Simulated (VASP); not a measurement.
# NiO (R3m) in VASP: single point with PBE

Aim: the single point of NiO with PBE.

Everything below comes from runs of VASP 6.6.1. Logs are shortened: lines on timing, memory, paths and dates and some standing lists are left out, and cuts for length are marked.

### 1 The cell of the first run

It takes space group R3m (No. 160, trigonal). Conventional cell: a = 8.562 Å, b = 8.562 Å, c = 2.765 Å, α = 90.00°, β = 90.00°, γ = 120.00°. Ni (site symmetry m) has 5 O at 1.95 to 2.12 Å and 2 Ni at 2.39 Å within 2.6 Å. O (site symmetry m) has 5 Ni at 1.95 to 2.12 Å within 2.6 Å.

### 2 Single point, PBE, collinear spin, ferromagnetic start

INCAR

```
SYSTEM = NiO
PREC = Accurate
ENCUT = 520
EDIFF = 1E-6
ISMEAR = 0
SIGMA = 0.1
LREAL = .FALSE.
LASPH = .TRUE.
NELM = 150
ALGO = Normal
ISIF = 2
LWAVE = .FALSE.
LCHARG = .FALSE.
ISPIN = 2
MAGMOM = 0.97 0.97 0.97 0.18 0.18 0.18
LORBIT = 11
LMAXMIX = 4
GGA = PE
NBANDS = 37
```

KPOINTS

```
regular mesh
0
G
  9 9 9
  0 0 0
```

POSCAR

```
NiO
1.0
    4.2809712240      2.4716198886      0.9215687650
   -4.2809712240      2.4716198886      0.9215687650
    0.0000000000     -4.9432397772      0.9215687651
Ni O
3 3
Direct
    0.6662063080      0.3865677678      0.3865677678
    0.3865677678      0.3865677678      0.6662063080
    0.3865677678      0.6662063080      0.3865677678
    0.7904684612      0.1228063543      0.1228063543
    0.1228063543      0.1228063543      0.7904684612
    0.1228063543      0.7904684612      0.1228063543
```

Potentials or basis: VASP PAW PBE potentials, release 64 (Ni, O).

Run with:

```bash
$ cat potpaw_PBE.64/Ni/POTCAR potpaw_PBE.64/O/POTCAR > POTCAR
$ mpirun -np 1 vasp_std > vasp.out
```

OUTCAR:

```text
SYSTEM = NiO
   PREC = Accurate
   ENCUT = 520
   EDIFF = 1E-6
   ISMEAR = 0
   LREAL = .FALSE.
   LASPH = .TRUE.
   NELM = 150
   ISIF = 2
   ISPIN = 2
   LORBIT = 11
   GGA = PE

 ion  position               nearest neighbor table
   1  0.666  0.387  0.387-   4 1.95   6 2.00   5 2.00   5 2.12   6 2.12   3 2.39   2 2.39
   2  0.387  0.387  0.666-   5 1.95   6 2.00   4 2.00   4 2.12   6 2.12   3 2.39   1 2.39
   3  0.387  0.666  0.387-   6 1.95   4 2.00   5 2.00   5 2.12   4 2.12   1 2.39   2 2.39
   4  0.790  0.123  0.123-   1 1.95   3 2.00   2 2.00   2 2.12   3 2.12
   5  0.123  0.123  0.790-   2 1.95   3 2.00   1 2.00   1 2.12   3 2.12
   6  0.123  0.790  0.123-   3 1.95   1 2.00   2 2.00   2 2.12   1 2.12

  LATTYP: Found a trigonal (rhomboedric) cell.
 ALAT       =     5.0284101347
 COS(alpha) =    -0.4496168442

  Lattice vectors:

 A1 = (   4.2809712240,   2.4716198886,   0.9215687650)
 A2 = (  -4.2809712240,   2.4716198886,   0.9215687650)
 A3 = (   0.0000000000,  -4.9432397772,   0.9215687651)

Analysis of symmetry for initial positions (statically):
=====================================================================
 Subroutine PRICEL returns:
 Original cell was already a primitive cell.

 Routine SETGRP: Setting up the symmetry group for a
 trigonal (rhombohedral) supercell.

 Subroutine GETGRP returns: Found  6 space group operations
 (whereof  6 operations were pure point group operations)
 out of a pool of 12 trial point group operations.

The static configuration has the point symmetry C_3v.

Analysis of symmetry for dynamics (positions and initial velocities):
=====================================================================
 Subroutine PRICEL returns:
 Original cell was already a primitive cell.

 Routine SETGRP: Setting up the symmetry group for a
 trigonal (rhombohedral) supercell.

 Subroutine GETGRP returns: Found  6 space group operations
 (whereof  6 operations were pure point group operations)
 out of a pool of 12 trial point group operations.

The dynamic configuration has the point symmetry C_3v.

Analysis of structural, dynamic, and magnetic symmetry:
=====================================================================
 Subroutine PRICEL returns:
 Original cell was already a primitive cell.

 Routine SETGRP: Setting up the symmetry group for a
 trigonal (rhombohedral) supercell.

 Subroutine GETGRP returns: Found  6 space group operations
 (whereof  6 operations were pure point group operations)
 out of a pool of 12 trial point group operations.

The overall configuration has the point symmetry C_3v.

 Subroutine INISYM returns: Found  6 space group operations
 (whereof  6 operations are pure point group operations),
 and found     1 'primitive' translations

----------------------------------------------------------------------------------------

                                     Primitive cell

  volume of cell :      58.5063

  direct lattice vectors                    reciprocal lattice vectors
     4.280971224  2.471619889  0.921568765     0.116795926  0.067432160  0.361702074
    -4.280971224  2.471619889  0.921568765    -0.116795926  0.067432160  0.361702074
     0.000000000 -4.943239777  0.921568765     0.000000000 -0.134864319  0.361702074

  length of vectors
     5.028410135  5.028410135  5.028410135     0.386026909  0.386026909  0.386026909

  position of ions in fractional coordinates (direct lattice)
     0.666206308  0.386567768  0.386567768
     0.386567768  0.386567768  0.666206308
     0.386567768  0.666206308  0.386567768
     0.790468461  0.122806354  0.122806354
     0.122806354  0.122806354  0.790468461
     0.122806354  0.790468461  0.122806354

  ion indices of the primitive-cell ions
   primitive index   ion index
                 1           1
                 2           2
                 3           3
                 4           4
                 5           5
                 6           6

----------------------------------------------------------------------------------------

 KPOINTS: regular mesh

Automatic generation of k-mesh.
 Grid dimensions read from file:
 generate k-points for:    9    9    9
[... 45 lines left out ...]
 [... further k-points ...]
   k-points           NKPTS =     85   k-points in BZ     NKDIM =     85   number of bands    NBANDS=     37
   number of dos      NEDOS =    301   number of ions     NIONS =      6
   total plane-waves  NPLWV =  64000
   dimension x,y,z NGX =    40 NGY =   40 NGZ =   40
   dimension x,y,z NGXF=    80 NGYF=   80 NGZF=   80
   ions per type =               3   3
   NGX,Y,Z   is equivalent  to a cutoff of  13.22, 13.22, 13.22 a.u.
   NGXF,Y,Z  is equivalent  to a cutoff of  26.45, 26.45, 26.45 a.u.
 SYSTEM =  NiO
   PREC   = accura    normal or accurate (medium, high low for compatibility)
   ISTART =      0    job   : 0-new  1-cont  2-samecut
   ICHARG =      2    charge: 1-file 2-atom 10-const
   ISPIN  =      2    spin polarized calculation?
   LNONCOLLINEAR =      F non collinear calculations
   LSORBIT =      F    spin-orbit coupling
   LASPH  =      T    aspherical Exc in radial PAW
   ENCUT  =  520.0 eV  38.22 Ry    6.18 a.u.   9.35  9.35  9.35*2*pi/ulx,y,z
   NELM   =    150;   NELMIN=  2; NELMDL= -5     # of ELM steps
   EDIFF  = 0.1E-05   stopping-criterion for ELM
   LREAL  =      F    real-space projection
   EDIFFG = 0.1E-04   stopping-criterion for IOM
   NSW    =      0    number of steps for IOM
   IBRION =     -1    ionic relax: 0-MD 1-quasi-New 2-CG
   NFREE  =      0    steps in history (QN), initial steepest desc. (CG)
   ISIF   =      2    stress and relaxation
   ISYM   =      2    0-nonsym 1-usesym 2-fastsym
   POTIM  = 0.5000    time-step for ionic-motion
   TEBEG  =    0.0;   TEEND  =   0.0 temperature during run
   PSTRESS=    0.0 pullay stress
   NELECT =      48.0000    total number of electrons
   NUPDOWN=      -1.0000    fix difference up-down
   EMIN   =  10.00;   EMAX   =-10.00  energy-range for DOS
   EFERMI =   0.00;   METHOD = LEGACY
   ISMEAR =     0;   SIGMA  =   0.10  broadening in eV -4-tet -1-fermi 0-gaus
   EFERMI_NEDOS =   21; number of points for ismear=-14 and -15
   IALGO  =     38    algorithm
   IMIX   =      4    mixing-type and parameters
     AMIX     =   0.40;   BMIX     =  1.00
     AMIX_MAG =   1.60;   BMIX_MAG =  1.00
  volume/ion in A,a.u.               =       9.75        65.80
  Fermi-wavevector in a.u.,A,eV,Ry     =   1.532572  2.896141 31.957054  2.348777
  Thomas-Fermi vector in A             =   2.639759
   LORBIT       =     11    0 simple, 1 ext, 2 COOP (PROOUT), +10 PAW based schemes
   GGA     = PE    functional components
   LHFCALC =     F    Hartree Fock is set to
   AEXX    =    0.0000 exact exchange contribution
   IVDW    =     0    specifies the selected vdW correction
   LEPSILON=     F    determine dielectric tensor
   LRPA    =     F    only Hartree local field effects (RPA)
 spin polarized calculation
 Gauss-broadening in eV      SIGMA  =   0.10
  energy-cutoff  :      520.00
  volume of cell :       58.51
 maximum number of plane-waves:      1596
 NGX is ok and might be reduce to    40
   NGX = 19   NGY = 19   NGZ = 19

 number of electron      48.0000000 magnetization       2.8678739

 Free energy of the ion-electron system (eV)
  ---------------------------------------------------
  ext. energy  EPLUGINS =         0.00000000
  ---------------------------------------------------
  free energy    TOTEN  =       -34.23021645 eV

  energy without entropy =      -34.19827154  energy(sigma->0) =      -34.21424400

 E-fermi :   6.8305     XC(G=0): -12.1519

 val. band max:        6.8269098502   @ k =  -0.2222   0.4444   0.2222
 cond. band min:       6.8337489536   @ k =   0.2222   0.1111   0.1111
 fundamental gap:      0.0068391034
 Fermi energy:         6.8305025015

 spin component 1

 k-point     1 :       0.0000    0.0000    0.0000
  band No.  band energies     occupation
      1     -13.2729      1.00000
      2     -12.1358      1.00000
      3     -12.1358      1.00000
      4       0.1827      1.00000
      5       0.4124      1.00000
      6       0.4124      1.00000
[... 925 lines left out ...]
     35      20.6056      0.00000
     36      21.9216      0.00000

 [... further k-points ...]

 spin component 2

 k-point     1 :       0.0000    0.0000    0.0000
  band No.  band energies     occupation
      1     -13.0266      1.00000
      2     -11.8607      1.00000
      3     -11.8607      1.00000
      4       0.4130      1.00000
      5       0.6581      1.00000
      6       0.6581      1.00000
[... 925 lines left out ...]
     35      20.7541      0.00000
     36      22.0565      0.00000

 [... further k-points ...]

 [bands above 36 left out]

------------------------ aborting loop because EDIFF is reached ----------------------------------------

  FORCE on cell =-STRESS in cart. coord.  units (eV):
  Direction    XX          YY          ZZ          XY          YZ          ZX
  --------------------------------------------------------------------------------------
  -------------------------------------------------------------------------------------
  Total       -0.0350363     -0.0350363     -0.0818677      0.0000000      0.0000000      0.0000000
  in kB       -0.9594573     -0.9594573     -2.2419209      0.0000000      0.0000000      0.0000000
  external PRESSURE =      -1.3869452 kB  Pullay stress =       0.0000000 kB

 VOLUME and BASIS-vectors are now :
 -----------------------------------------------------------------------------
  energy-cutoff  :      520.00
  volume of cell :       58.51
      direct lattice vectors                 reciprocal lattice vectors
     4.280971224  2.471619889  0.921568765     0.116795926  0.067432160  0.361702074
    -4.280971224  2.471619889  0.921568765    -0.116795926  0.067432160  0.361702074
     0.000000000 -4.943239777  0.921568765     0.000000000 -0.134864319  0.361702074

 POSITION                                       TOTAL-FORCE (eV/Angst)
 -----------------------------------------------------------------------------------
      1.19712      0.69116      1.32645         0.021485      0.012404      0.008837
      0.00000     -1.38232      1.32645        -0.000000     -0.024809      0.008837
     -1.19712      0.69116      1.32645        -0.021485      0.012404      0.008837
      2.85824      1.65021      0.95482         0.011019      0.006362     -0.008837
      0.00000     -3.30041      0.95482        -0.000000     -0.012724     -0.008837
     -2.85824      1.65021      0.95482        -0.011019      0.006362     -0.008837
 -----------------------------------------------------------------------------------
    total drift:                               -0.000000     -0.000000     -0.000736

  FREE ENERGIE OF THE ION-ELECTRON SYSTEM (eV)
  ---------------------------------------------------
  free  energy   TOTEN  =       -34.2302164524 eV

  energy  without entropy=      -34.1982715438  energy(sigma->0) =      -34.21424400

 total charge

# of ion       s       p       d       tot
------------------------------------------
    1        0.370   0.483   8.300   9.153
    2        0.370   0.483   8.300   9.153
    3        0.370   0.483   8.300   9.153
    4        1.569   3.366   0.000   4.935
    5        1.569   3.366   0.000   4.935
    6        1.569   3.366   0.000   4.935
--------------------------------------------------
tot          5.817  11.546  24.901  42.264

 magnetization (x)

# of ion       s       p       d       tot
------------------------------------------
    1        0.003   0.004   0.772   0.779
    2        0.003   0.004   0.772   0.779
    3        0.003   0.004   0.772   0.779
    4        0.014   0.134   0.000   0.148
    5        0.014   0.134   0.000   0.148
    6        0.014   0.134   0.000   0.148
--------------------------------------------------
tot          0.050   0.415   2.315   2.781
```

It took 10 min on 1 thread of Intel Xeon Platinum 8259CL at 2.50GHz (Skylake/Cascade Lake), shared host; peak memory 0.45 GiB.

What came out:

```
Free energy                                           : -34.2302 eV
Pressure                                              : -0.1 GPa
Largest force                                         : 0.026 eV/Å
Net moment                                            : 2.87 μB per cell
Site moments                                          : Ni +0.78; O +0.15 μB
Valence electrons inside the program's atomic spheres : Ni 9.15; O 4.93
```

Forces on the atoms (eV/Å):
```
Ni   0.021  0.012  0.009
Ni   0.000 -0.025  0.009
Ni  -0.021  0.012  0.009
O    0.011  0.006 -0.009
O    0.000 -0.013 -0.009
O   -0.011  0.006 -0.009
```

Stress tensor (GPa, compression positive):
```
-0.10  0.00  0.00
 0.00 -0.10  0.00
 0.00  0.00 -0.22
```

Levels at points of the mesh, in eV from the Fermi level:
Spin up:
```csv
k point,band 21,band 22,band 23,band 24,band 25,band 26,band 27,band 28,band 29,band 30
"(0.00, 0.00, 0.00)",-1.50,-1.07,-0.79,-0.19,-0.19,0.04,0.04,1.24,8.43,9.15
```
Spin down:
| k point | band 21 | band 22 | band 23 | band 24 | band 25 | band 26 |
| --- | --- | --- | --- | --- | --- | --- |
| (0.00, 0.00, 0.00) | -0.72 | -0.44 | -0.33 | 0.82 | 0.82 | 1.03 |

Caveat: semilocal functionals often make such compounds metallic where correlation or magnetic order opens a gap, which also shifts bond lengths.
